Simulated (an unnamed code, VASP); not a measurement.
## TaH3: VASP beside the unnamed code

```
Ta H
1.0
    -4.16801    4.16801    4.16801
     4.16801   -4.16801    4.16801
     4.16801    4.16801   -4.16801
Ta H
4 12
Direct
  0.50000 0.50000 0.50000
  0.00000 0.00000 0.50000
  0.00000 0.50000 0.00000
  0.50000 0.00000 0.00000
  0.50000 0.73056 0.76944
  0.76944 0.50000 0.73056
  0.73056 0.76944 0.50000
  0.03888 0.26944 0.76944
  0.23056 0.96112 0.73056
  0.26944 0.23056 0.50000
  0.96112 0.73056 0.23056
  0.23056 0.50000 0.26944
  0.26944 0.76944 0.03888
  0.50000 0.26944 0.23056
  0.76944 0.03888 0.26944
  0.73056 0.23056 0.96112
```

Alike in both runs: task relaxation of cell and atoms; functional PBE; k mesh 4 × 4 × 4; occupations gaussian, width 0.1 eV; no spin polarisation.

|  | VASP | unnamed code |
| --- | --- | --- |
| version | VASP 6.6.1 | unnamed code |
| potentials or method | VASP PAW PBE potentials, release 64 (Ta_pv, H), cutoff 600 eV | scalar-relativistic, plane waves, PAW |
| valence electrons in the cell | 56 | 64 |

|  | VASP | unnamed code | unnamed code less VASP |
| --- | --- | --- | --- |
| gap on the k mesh at the Fermi level, each at its own relaxed structure (eV) | none | none | - |
| relaxed volume (Å³/atom) | 8.96 | 9.10 | +0.142 |
| relaxed length of the cell vector where the two differ most in proportion (Å) | 5.711 | 5.741 | +0.0299 |

A gap of «none» marks a metal or a gap that the smearing closes. VASP's potentials hold 56 valence electrons a cell and the unnamed code's 64, so a difference there can come from the potentials and not from the codes.

Neither program's run includes spin-orbit coupling. Noted on VASP's run: the volume moved by over 15 %.

How long it took:

|  | VASP | unnamed code |
| --- | --- | --- |
| wall time | not given | 119 s |
| run on | 1 core | 1 thread |
| processor | AMD EPYC 7R13 (Zen 3) | Intel Xeon at 2.5 GHz (Skylake/Cascade Lake) |
| launch command | `mpirun -np 1 vasp_std > vasp.out` | `dft run input.yaml --threads 1 --pin off --max-ram 2560MiB --backend cpu --events-out ev --progress --plain --runs-dir out` |

Each run was timed once on a shared host, so it is rough. The unnamed code's time covers its whole relaxation, of 9 steps. The unnamed code was a development build.
